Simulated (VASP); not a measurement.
Wanted: the native input for a VASP 6.6.1 run.

* Task: single point
* Functional: HSE06
* Potentials or basis: VASP PAW PBE potentials, release 64 (Sn_d, O)
* Cutoff: 520 eV
* k mesh: 6 × 6 × 6
* Occupations: fermi-dirac, width 0.02 eV
* Spin: no spin polarisation
* Dipole correction: no
* Grid for exact exchange (PRECFOCK): Normal
* Further INCAR settings: ALGO = Normal; EDIFF = 1e-07; NBANDS = 17
* Share of exact exchange: 0.25
* Screening parameter: 0.2079 1/Å

Crystal: SnO.

```xyz
2
Lattice="-0.0051 2.5370 2.5370 2.5370 -0.0051 2.5370 2.5319 2.5319 0.0000" Properties=species:S:1:pos:R:3 pbc="T T T"
Sn    0.0000    0.0000    0.0000
O     2.5319    2.5319    2.5370
```

This cell differs from its parent crystal: shear xy strain -0.4%.

One way to write it, as run:

POSCAR

```
SnO
1.0
   -0.0050739465      2.5369732568      2.5369732568
    2.5369732568     -0.0050739465      2.5369732568
    2.5318993103      2.5318993103      0.0000000000
Sn O
1 1
Direct
    0.0000000000      0.0000000000      0.0000000000
    0.5000000000      0.5000000000      0.5000000000
```

INCAR.step1

```
SYSTEM = SnO
PREC = Accurate
ENCUT = 520
EDIFF = 1E-5
ISMEAR = -1
SIGMA = 0.02
LREAL = .False.
LASPH = .True.
NELM = 100
ALGO = Normal
ISIF = 2
LWAVE = .True.
LCHARG = .False.
NBANDS = 17
GGA = PE
KPAR = 2
```

INCAR.step2

```
SYSTEM = SnO
PREC = Accurate
ENCUT = 520
EDIFF = 1E-7
ISMEAR = -1
SIGMA = 0.02
LREAL = .False.
LASPH = .True.
NELM = 100
ALGO = Normal
ISIF = 2
LWAVE = .False.
LCHARG = .False.
GGA = PE
LHFCALC = .True.
HFSCREEN = 0.2079
PRECFOCK = Normal
NBANDS = 17
ISTART = 1
KPAR = 2
```

KPOINTS

```
Automatic mesh
0
Gamma
  6 6 6
  0 0 0
```

Potentials or basis: VASP PAW PBE potentials, release 64 (Sn_d, O).

Launch:

```bash
$ cat potpaw_PBE.64/Sn_d/POTCAR potpaw_PBE.64/O/POTCAR > POTCAR
$ cp INCAR.step1 INCAR
$ mpirun -np 2 vasp_std > vasp.out
$ cp INCAR.step2 INCAR
$ mpirun -np 2 vasp_std > vasp.out
```

Results of the run:

The pressure is -0.2 GPa and the band gap on the k mesh is 1.21 eV (least direct gap 1.40 eV).

Caveat: the cell differs from its parent crystal (shear xy strain -0.4%); the structure was generated, so it needn't be the stable form of SnO; the PAW data sets were made with another functional, which shifts forces and pressure a little; spin-orbit coupling is left out, which moves the levels of the heavy elements.

Wall time 77 min on 2 MPI ranks on Intel(R) Xeon(R) Platinum 8259CL CPU @ 2.50GHz (Skylake/Cascade Lake), with other jobs on the host, peak memory 0.28 GiB a rank.
